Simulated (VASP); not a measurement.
# Ge in VASP: single point with PBE+D3(BJ)

Aim: the single point of Ge with PBE+D3(BJ).

All numbers are computed with VASP 6.6.1; they aren't measurements. Logs are shortened: lines on timing, memory, paths and dates and some standing lists are left out, and cuts for length are marked.

### Step 1. The cell of the first run

The cell holds a sheet with vacuum, 2 atoms: a = 4.021 Å, b = 4.021 Å, c = 25.160 Å, α = 90.00°, β = 90.00°, γ = 120.00°.

### Step 2. Single point, PBE+D3(BJ)

Input file INCAR:

```
  ALGO = Normal
  DIPOL = 0.5 0.5 0.292
  EDIFF = 1E-6
  ENCUT = 410
  GGA = PE
  GGA_COMPAT = F
  IDIPOL = 3
  ISIF = 2
  ISMEAR = 0
  IVDW = 12
  LASPH = T
  LCHARG = T
  LDIPOL = T
  LELF = T
  LREAL = F
  LVACPOTAV = T
  LVHAR = T
  LWAVE = F
  NBANDS = 21
  NELM = 120
  NELMDL = -8
  PREC = Accurate
  SIGMA = 0.03
```

Input file KPOINTS:

```
k-points
0
Gamma
  12 12 1
```

Input file POSCAR:

```
Ge
1.0
    4.0211921470      0.0000000000      0.0000000000
   -2.0105960735      3.4824545528      0.0000000000
    0.0000000000      0.0000000000     25.1599999975
Ge
2
Direct
    0.3333333333      0.6666666667      0.2781234816
    0.6666666667      0.3333333333      0.3053423372
```

Potentials or basis: VASP PAW PBE potentials, release 64 (Ge_d).

Started as:

```bash
$ cat potpaw_PBE.64/Ge_d/POTCAR > POTCAR
$ mpirun -np 1 vasp_std > vasp.out
```

OUTCAR:

```text
EDIFF = 1E-6
   ENCUT = 410
   GGA = PE
   ISIF = 2
   ISMEAR = 0
   IVDW = 12
   LASPH = T
   LREAL = F
   NELM = 120
   NELMDL = -8
   PREC = Accurate
 IVDW          = 12

 ion  position               nearest neighbor table
   1  0.333  0.667  0.278-   2 2.42   2 2.42   2 2.42
   2  0.667  0.333  0.305-   1 2.42   1 2.42   1 2.42

  LATTYP: Found a hexagonal cell.
 ALAT       =     4.0211921470
 C/A-ratio  =     6.2568509730

  Lattice vectors:

 A1 = (   4.0211921470,   0.0000000000,   0.0000000000)
 A2 = (  -2.0105960735,   3.4824545528,   0.0000000000)
 A3 = (   0.0000000000,   0.0000000000,  25.1599999975)

Analysis of symmetry for initial positions (statically):
=====================================================================
 Subroutine PRICEL returns:
 Original cell was already a primitive cell.

 Routine SETGRP: Setting up the symmetry group for a
 hexagonal supercell.

 Subroutine GETGRP returns: Found 12 space group operations
 (whereof  6 operations were pure point group operations)
 out of a pool of 24 trial point group operations.

The static configuration has the point symmetry C_3v.
 The point group associated with its full space group is D_3d.

Analysis of symmetry for dynamics (positions and initial velocities):
=====================================================================
 Subroutine PRICEL returns:
 Original cell was already a primitive cell.

 Routine SETGRP: Setting up the symmetry group for a
 hexagonal supercell.

 Subroutine GETGRP returns: Found 12 space group operations
 (whereof  6 operations were pure point group operations)
 out of a pool of 24 trial point group operations.

The dynamic configuration has the point symmetry C_3v.
 The point group associated with its full space group is D_3d.

 Subroutine INISYM returns: Found 12 space group operations
 (whereof  6 operations are pure point group operations),
 and found     1 'primitive' translations

----------------------------------------------------------------------------------------

                                     Primitive cell

  volume of cell :     352.3311

  direct lattice vectors                    reciprocal lattice vectors
     4.021192147  0.000000000  0.000000000     0.248682471  0.143576892  0.000000000
    -2.010596073  3.482454553  0.000000000     0.000000000  0.287153783  0.000000000
     0.000000000  0.000000000 25.159999998     0.000000000  0.000000000  0.039745628

  length of vectors
     4.021192147  4.021192147 25.159999998     0.287153783  0.287153783  0.039745628

  position of ions in fractional coordinates (direct lattice)
     0.333333333  0.666666667  0.278123482
     0.666666667  0.333333333  0.305342337

  ion indices of the primitive-cell ions
   primitive index   ion index
                 1           1
                 2           2

----------------------------------------------------------------------------------------

 KPOINTS: k-points

Automatic generation of k-mesh.
 Grid dimensions read from file:
 generate k-points for:   12   12    1

 Generating k-lattice:

  Cartesian coordinates                     Fractional coordinates (reciprocal lattice)
     0.020723539  0.011964741  0.000000000     0.083333333  0.000000000  0.000000000
     0.000000000  0.023929482  0.000000000     0.000000000  0.083333333  0.000000000
     0.000000000  0.000000000  0.039745628     0.000000000  0.000000000  1.000000000

  Length of vectors
     0.023929482  0.023929482  0.039745628

  Shift w.r.t. Gamma in fractional coordinates (k-lattice)
     0.000000000  0.000000000  0.000000000

 Subroutine IBZKPT returns following result:
 ===========================================

 Found     19 irreducible k-points:

 Following reciprocal coordinates:
            Coordinates               Weight
  0.000000  0.000000  0.000000      1.000000
  0.083333  0.000000  0.000000      6.000000
  0.166667  0.000000  0.000000      6.000000
  0.250000  0.000000  0.000000      6.000000
  0.333333  0.000000  0.000000      6.000000
  0.416667  0.000000  0.000000      6.000000
[... 11 lines left out ...]
  0.333333  0.250000  0.000000     12.000000
  0.333333  0.333333  0.000000      2.000000
   k-points           NKPTS =     19   k-points in BZ     NKDIM =     19   number of bands    NBANDS=     21
   number of dos      NEDOS =    301   number of ions     NIONS =      2
   total plane-waves  NPLWV = 131712
   dimension x,y,z NGX =    28 NGY =   28 NGZ =  168
   dimension x,y,z NGXF=    56 NGYF=   56 NGZF=  336
   ions per type =               2
   NGX,Y,Z   is equivalent  to a cutoff of  11.58, 11.58, 11.10 a.u.
   NGXF,Y,Z  is equivalent  to a cutoff of  23.15, 23.15, 22.20 a.u.
 SYSTEM =  unknown system
   PREC   = accura    normal or accurate (medium, high low for compatibility)
   ISTART =      0    job   : 0-new  1-cont  2-samecut
   ICHARG =      2    charge: 1-file 2-atom 10-const
   ISPIN  =      1    spin polarized calculation?
   LNONCOLLINEAR =      F non collinear calculations
   LSORBIT =      F    spin-orbit coupling
   LASPH  =      T    aspherical Exc in radial PAW
   ENCUT  =  410.0 eV  30.13 Ry    5.49 a.u.   6.64  6.64 41.54*2*pi/ulx,y,z
   NELM   =    120;   NELMIN=  2; NELMDL= -8     # of ELM steps
   EDIFF  = 0.1E-05   stopping-criterion for ELM
   LREAL  =      F    real-space projection
[... 7 lines left out ...]
   TEBEG  =    0.0;   TEEND  =   0.0 temperature during run
   PSTRESS=    0.0 pullay stress
   NELECT =      28.0000    total number of electrons
   NUPDOWN=      -1.0000    fix difference up-down
   EMIN   =  10.00;   EMAX   =-10.00  energy-range for DOS
   EFERMI =   0.00;   METHOD = LEGACY
   ISMEAR =     0;   SIGMA  =   0.03  broadening in eV -4-tet -1-fermi 0-gaus
   EFERMI_NEDOS =   21; number of points for ismear=-14 and -15
   IALGO  =     38    algorithm
   IMIX   =      4    mixing-type and parameters
     AMIX     =   0.40;   BMIX     =  1.00
     AMIX_MAG =   1.60;   BMIX_MAG =  1.00
  volume/ion in A,a.u.               =     176.17      1188.82
  Fermi-wavevector in a.u.,A,eV,Ry     =   0.703845  1.330075  6.740301  0.495398
  Thomas-Fermi vector in A             =   1.788926
   LORBIT       =      0    0 simple, 1 ext, 2 COOP (PROOUT), +10 PAW based schemes
   GGA     = PE    functional components
   LHFCALC =     F    Hartree Fock is set to
   AEXX    =    0.0000 exact exchange contribution
   IVDW    =    12    specifies the selected vdW correction
   LEPSILON=     F    determine dielectric tensor
   LRPA    =     F    only Hartree local field effects (RPA)
 non-spin polarized calculation
 Gauss-broadening in eV      SIGMA  =   0.03
  energy-cutoff  :      410.00
  volume of cell :      352.33
 maximum number of plane-waves:      6719
 NGX is ok and might be reduce to    28

 dipolmoment           0.000000      0.000000     -0.000002 electrons x Angstroem

 number of electron      27.9999970 magnetization

 dipolmoment           0.000000      0.000000      0.000000 electrons x Angstroem

 Free energy of the ion-electron system (eV)
  ---------------------------------------------------
  ext. energy  EPLUGINS =         0.00000000
  ---------------------------------------------------
  free energy    TOTEN  =        -8.07515037 eV

  energy without entropy =       -8.07468021  energy(sigma->0) =       -8.07491529

 E-fermi :  -3.2894     XC(G=0):  -1.8319

 val. band max:       -3.2893527493   @ k =   0.3333   0.3333   0.0000
 cond. band min:      -3.2893519254   @ k =   0.3333   0.3333   0.0000
 fundamental gap:      0.0000008239
 Fermi energy:        -3.2893523374

 k-point     1 :       0.0000    0.0000    0.0000
  band No.  band energies     occupation
      1     -27.7910      2.00000
      2     -27.7910      2.00000
      3     -27.7404      2.00000
      4     -27.7404      2.00000
      5     -27.7378      2.00000
      6     -27.6694      2.00000
[... 13 lines left out ...]
     20       1.1703      0.00000
     21       1.6437      0.00000

 k-point     2 :       0.0833    0.0000    0.0000
  band No.  band energies     occupation
      1     -27.7949      2.00000
      2     -27.7938      2.00000
      3     -27.7490      2.00000
      4     -27.7363      2.00000
      5     -27.7266      2.00000
      6     -27.6651      2.00000
[... 13 lines left out ...]
     20       1.2507      0.00000
     21       1.6985      0.00000

 k-point     3 :       0.1667    0.0000    0.0000
  band No.  band energies     occupation
      1     -27.8026      2.00000
      2     -27.7997      2.00000
      3     -27.7582      2.00000
      4     -27.7271      2.00000
      5     -27.7137      2.00000
      6     -27.6527      2.00000
[... 13 lines left out ...]
     20       1.6608      0.00000
     21       1.8535      0.00000

 k-point     4 :       0.2500    0.0000    0.0000
  band No.  band energies     occupation
      1     -27.8085      2.00000
      2     -27.8051      2.00000
      3     -27.7680      2.00000
      4     -27.7176      2.00000
      5     -27.7044      2.00000
      6     -27.6352      2.00000
[... 13 lines left out ...]
     20       2.4852      0.00000
     21       2.5848      0.00000

 k-point     5 :       0.3333    0.0000    0.0000
  band No.  band energies     occupation
      1     -27.8103      2.00000
      2     -27.8088      2.00000
      3     -27.7781      2.00000
      4     -27.7103      2.00000
      5     -27.7002      2.00000
      6     -27.6198      2.00000
[... 13 lines left out ...]
     20       3.1358      0.00000
     21       3.2668      0.00000
[... 262 lines left out ...]
     20       4.2187      0.00000
     21       4.3950      0.00000

 k-point    17 :       0.2500    0.2500    0.0000
  band No.  band energies     occupation
      1     -27.8277      2.00000
      2     -27.8023      2.00000
      3     -27.7887      2.00000
      4     -27.7061      2.00000
      5     -27.6574      2.00000
      6     -27.6337      2.00000
[... 13 lines left out ...]
     20       3.3175      0.00000
     21       3.5542      0.00000

 k-point    18 :       0.3333    0.2500    0.0000
  band No.  band energies     occupation
      1     -27.8320      2.00000
      2     -27.7992      2.00000
      3     -27.7938      2.00000
      4     -27.7003      2.00000
      5     -27.6520      2.00000
      6     -27.6311      2.00000
[... 13 lines left out ...]
     20       3.8262      0.00000
     21       4.1624      0.00000

 k-point    19 :       0.3333    0.3333    0.0000
  band No.  band energies     occupation
      1     -27.8348      2.00000
      2     -27.7967      2.00000
      3     -27.7967      2.00000
      4     -27.6978      2.00000
      5     -27.6339      2.00000
      6     -27.6339      2.00000
[... 13 lines left out ...]
     20       3.5947      0.00000
     21       3.7941      0.00000

------------------------ aborting loop because EDIFF is reached ----------------------------------------

 Edisp (eV)   -0.30862

 E8    (eV) :    -0.1477

  FORCE on cell =-STRESS in cart. coord.  units (eV):
  Direction    XX          YY          ZZ          XY          YZ          ZX
  --------------------------------------------------------------------------------------
  -------------------------------------------------------------------------------------
  Total      -0.11870    -0.11870    -0.10911    -0.00000    -0.00000    -0.00000
  in kB      -0.53975    -0.53975    -0.49617    -0.00000    -0.00000    -0.00000
  external pressure =       -0.53 kB  Pullay stress =        0.00 kB

 VOLUME and BASIS-vectors are now :
 -----------------------------------------------------------------------------
  energy-cutoff  :      410.00
  volume of cell :      352.33
      direct lattice vectors                 reciprocal lattice vectors
     4.021192147  0.000000000  0.000000000     0.248682471  0.143576892  0.000000000
    -2.010596073  3.482454553  0.000000000     0.000000000  0.287153783  0.000000000
     0.000000000  0.000000000 25.159999998     0.000000000  0.000000000  0.039745628

 POSITION                                       TOTAL-FORCE (eV/Angst)
 -----------------------------------------------------------------------------------
     -0.00000      2.32164      6.99759         0.000000      0.000000     -0.003345
      2.01060      1.16082      7.68241        -0.000000      0.000000      0.003345
 -----------------------------------------------------------------------------------
    total drift:                               -0.000000      0.000000     -0.000061

  FREE ENERGIE OF THE ION-ELECTRON SYSTEM (eV)
  ---------------------------------------------------
  free  energy   TOTEN  =        -8.3837696813 eV

  energy  without entropy=       -8.3832995233  energy(sigma->0) =       -8.38353460

 vacuum level on the upper side and lower side of the slab         1.176         1.176
```

Run time: 2.8 min. Hardware: 1 thread of Intel Xeon 8481C, shared host; peak memory 0.38 GiB.

What came out:

```
Free energy                : -8.3838 eV
Largest force              : 0.003 eV/Å
Band gap on the k mesh     : zero (filled and empty bands touch)
Dispersion energy per atom : -0.154 eV
```

Forces on the atoms (eV/Å):
```
Ge   0.000  0.000 -0.003
Ge   0.000  0.000  0.003
```

Levels at points of the mesh, in eV from the Fermi level:
```tsv
k point	band 10	band 11	band 12	band 13	band 14	band 15	band 16	band 17	band 18	band 19
(0.00, 0.00, 0.00)	-24.23	-11.32	-3.53	-0.44	-0.44	0.59	2.30	3.91	3.91	4.24
(0.50, 0.00, 0.00)	-24.17	-9.26	-7.41	-1.99	-1.16	0.69	1.67	5.46	6.35	6.98
```
